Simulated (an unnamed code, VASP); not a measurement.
**Si2Se in VASP and in the unnamed code**

```
Si Se
1.0
     4.94608    0.00000    0.00000
     0.00000    7.13456    0.00000
     0.00000    0.00000    3.29996
Si Se
4 2
Direct
  0.14428 0.35923 0.00000
  0.85572 0.64077 0.00000
  0.64428 0.14077 0.50000
  0.35572 0.85923 0.50000
  0.00000 0.00000 0.00000
  0.50000 0.50000 0.50000
```

Change from the starting cell: species swapped into the P2Ru type (Pnnm, No. 58).

Alike in both runs: functional PBE; k mesh 8 × 6 × 12; occupations gaussian, width 0.1 eV; no spin polarisation.

The unnamed code relaxed the structure, and its values are those at the end. VASP's run is a single point on that final structure, the one shown.

|  | VASP | unnamed code |
| --- | --- | --- |
| version | VASP 6.6.1 | unnamed code |
| potentials or method | VASP PAW PBE potentials, release 64 (Si, Se) | scalar-relativistic, plane waves, PAW |
| plane-wave cutoff (eV) | 520 | 420 |
| valence electrons in the cell | 28 | 48 |

|  | VASP | unnamed code | unnamed code less VASP |
| --- | --- | --- | --- |
| gap on the k mesh at the Fermi level (eV) | none | none | - |
| pressure (GPa) | 0.0 | 0.0 | -0.03 |

A gap of «none» marks a metal or a gap that the smearing closes. VASP's potentials hold 28 valence electrons a cell and the unnamed code's 48, so a difference there can come from the potentials and not from the codes.

How long it took:

- unnamed code: 71 s of wall time on 1 thread of an Intel Xeon 6975P-C (Granite Rapids), started by `dft run input.yaml --threads 1 --pin off --max-ram 2560MiB --backend cpu --events-out ev --progress --plain --runs-dir out`.

Each time is that of a single run on a host shared with other jobs, which can slow it. The unnamed code's time covers its whole relaxation, of 5 steps. The unnamed code was a development build.
